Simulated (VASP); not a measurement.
A run of VASP 6.6.1 is set up as follows.

INCAR

```
ALGO = Normal ; EDIFF = 1E-6
ENCUT = 520 ; GGA = PE
ISIF = 2 ; ISMEAR = -1
LASPH = T ; LCHARG = F
LREAL = F ; LWAVE = F
NBANDS = 25 ; NELM = 80
PREC = Accurate ; SIGMA = 0.1
```

The input KPOINTS:

```
k-points
0
Gamma
  8 8 8
```

The input POSCAR:

```
AgS
1.0
    0.0000000000      3.5776890000      3.5776890000
    3.5776890000      0.0000000000      3.5776890000
    3.5776890000      3.5776890000      0.0000000000
S Ag
2 2
Direct
    0.0000000000      0.0000000000      0.0000000000
    0.2500000000      0.2500000000      0.2500000000
    0.5000000000      0.5000000000      0.5000000000
    0.7500000000      0.7500000000      0.7500000000
```

Potentials or basis: VASP PAW PBE potentials, release 64 (S, Ag).

Run with:

```console
$ cat potpaw_PBE.64/S/POTCAR potpaw_PBE.64/Ag/POTCAR > POTCAR
$ mpirun -np 1 vasp_std > vasp.out
```

Estimate the band gap on the k mesh.

zero (bands 17 and 18 overlap by 0.92 eV).

Predict the pressure.

-9.4 GPa.

Caveat: the cell stands under tension.

Run time: the PBE single point behind this (4 atoms in its input) took 37 s (wall time) on one MPI rank of Intel Xeon 8481C. The host was shared, so the time is rough.
